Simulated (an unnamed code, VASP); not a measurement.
**Two plane-wave programs on CoSi**

INCAR

```
ALGO     = Normal         # electronic algorithm
EDIFF    = 1E-6           # SCF threshold, eV
ENCUT    = 690            # plane-wave cutoff, eV
GGA      = PS             # functional
GGA_COMPAT= False        
ISIF     = 2              # what is computed and relaxed
ISMEAR   = -1             # smearing method
ISPIN    = 2              # spin polarisation
LASPH    = True           # aspherical terms in the spheres
LCHARG   = False          # write CHGCAR
LMAXMIX  = 4              # l up to which the mixer works
LORBIT   = 11             # projections on sites
LREAL    = False          # projectors in reciprocal space
LWAVE    = False          # write WAVECAR
MAGMOM   = 1.5 1.5 1.5 1.5 0 0 0 0 # initial moments
NBANDS   = 56             # bands
NELM     = 200            # most SCF steps
NUPDOWN  = 6.0            # fixed moment
PREC     = Accurate       # precision mode
SIGMA    = 0.05           # smearing width, eV
```

KPOINTS

```
k-points
0
Gamma
  5 5 5
```

File POSCAR:

```
CoSi
1.0
    4.4380000000      0.0000000000      0.0000000000
    0.0000000000      4.4380000000      0.0000000000
    0.0000000000      0.0000000000      4.4380000000
Co Si
4 4
Direct
    0.8600000000      0.6400000000      0.3600000000
    0.6400000000      0.3600000000      0.8600000000
    0.3600000000      0.8600000000      0.6400000000
    0.1400000000      0.1400000000      0.1400000000
    0.1570000000      0.3430000000      0.6570000000
    0.3430000000      0.6570000000      0.1570000000
    0.6570000000      0.1570000000      0.3430000000
    0.8430000000      0.8430000000      0.8430000000
```

The input input.yaml:

```yaml
crystal:
  lattice:
    - [4.438, 0.0, 0.0]
    - [0.0, 4.438, 0.0]
    - [0.0, 0.0, 4.438]
  atoms:
    - { symbol: Co, position: [0.86, 0.64, 0.36], spin: 1.5 }
    - { symbol: Co, position: [0.64, 0.36, 0.86], spin: 1.5 }
    - { symbol: Co, position: [0.36, 0.86, 0.64], spin: 1.5 }
    - { symbol: Co, position: [0.14, 0.14, 0.14], spin: 1.5 }
    - { symbol: Si, position: [0.157, 0.343, 0.657] }
    - { symbol: Si, position: [0.343, 0.657, 0.157] }
    - { symbol: Si, position: [0.657, 0.157, 0.343] }
    - { symbol: Si, position: [0.843, 0.843, 0.843] }
hamiltonian:
  xc: pbesol
  pseudopotentials: { kind: paw }
magnetization:
  spin_polarized: true
  initial_magnetization: 6.0
  spin_locking: { lock_magnetization: hard }
kpoints:
  mp_grid: { grid: [5, 5, 5] }
scf:
  occupations: { method: fermi_dirac, width: 0.05 }
  lower_state_search: "off"
output:
  forces: true
  stress: true
  eigenvalues: true
```

Alike in both runs: task single point; functional PBEsol; k mesh 5 × 5 × 5; occupations fermi-dirac, width 0.05 eV; collinear spin; fixed moment 6 μB.

|  | VASP | unnamed code |
| --- | --- | --- |
| version | VASP 6.6.1 | unnamed code |
| potentials or method | VASP PAW PBE potentials, release 64 (Co_sv, Si) | unnamed-code PAW |
| plane-wave cutoff (eV) | 690 | 420 |
| valence electrons in the cell | 84 | 84 |

The unnamed code gave:

- pressure (GPa): 8.1
- rms of the force components (eV/Å): 0.102
- net moment per atom (μB): 0.75
- size of the moment on the site where the two differ most (μB): 1.35

Task: Which values does VASP return?

Result: Pressure (GPa): 7.7; rms of the force components (eV/Å): 0.104; net moment per atom (μB): 0.75; size of the moment on the site where the two differ most (μB): 1.33.

VASP's potentials were made for PBE, not for PBEsol. Site moments also hang on the region over which each program counts them. Atom by atom the forces differ by 0.004 eV/Å (rms over components).

Run times:

- unnamed code: 3.1 s of wall time on 4 threads of an Arm Neoverse V2, started by `dft run input.yaml --threads 4 --pin off --max-ram 11264MiB --backend cpu --events-out ev --progress --plain --runs-dir out`.

Each run was timed once on a shared host, so it is rough. A run may also have computed things that aren't shown. The unnamed code was a development build.
